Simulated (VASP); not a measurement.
Here is a VASP 6.6.1 calculation.

File INCAR:

```
SYSTEM = Zn
  ALGO = Normal
  DIPOL = 0.5 0.5 0.500
  EDIFF = 1E-6
  ENCUT = 400
  GGA = PS
  GGA_COMPAT = .FALSE.
  IDIPOL = 3
  ISIF = 2
  ISMEAR = 0
  LASPH = .TRUE.
  LCHARG = .FALSE.
  LDIPOL = .TRUE.
  LREAL = .FALSE.
  LWAVE = .FALSE.
  NBANDS = 25
  NELM = 120
  NELMDL = -8
  PREC = Accurate
  SIGMA = 0.1
```

File KPOINTS:

```
k-points
0
G
  11 11 1
  0 0 0
```

Contents of POSCAR:

```
Zn
1.0
    2.7141835801      0.0000000000      0.0000000000
    0.0000000000      2.7141835801      0.0000000000
    0.0000000000      0.0000000000     17.8384352298
Zn
3
Direct
    0.5000000000      0.5000000000      0.3924111005
    0.0000000000      0.0000000000      0.5000000000
    0.5000000000      0.5000000000      0.6075888995
```

Potentials or basis: VASP PAW PBE potentials, release 64 (Zn).

Launch:

```sh
$ cat potpaw_PBE.64/Zn/POTCAR > POTCAR
$ mpirun -np 1 vasp_std > vasp.out
```

Q: What does it give for the band gap on the k mesh?

A: Zero (bands 18 and 19 overlap by 2.09 eV).

Q: What does it give for the largest force?

A: 0.014 eV/Å.

Forces in eV/Å, atoms in the order of the input:
```
Zn   0.000  0.000  0.014
Zn   0.000  0.000  0.000
Zn   0.000  0.000 -0.014
```

Caveat: the PAW data sets were made with another functional, which shifts forces and pressure a little.

Cost: the PBEsol single point behind this (3 atoms in its input) took 33 s (wall time) on one MPI rank of Intel Xeon 8481C. The host was shared with other jobs, which can slow a run.
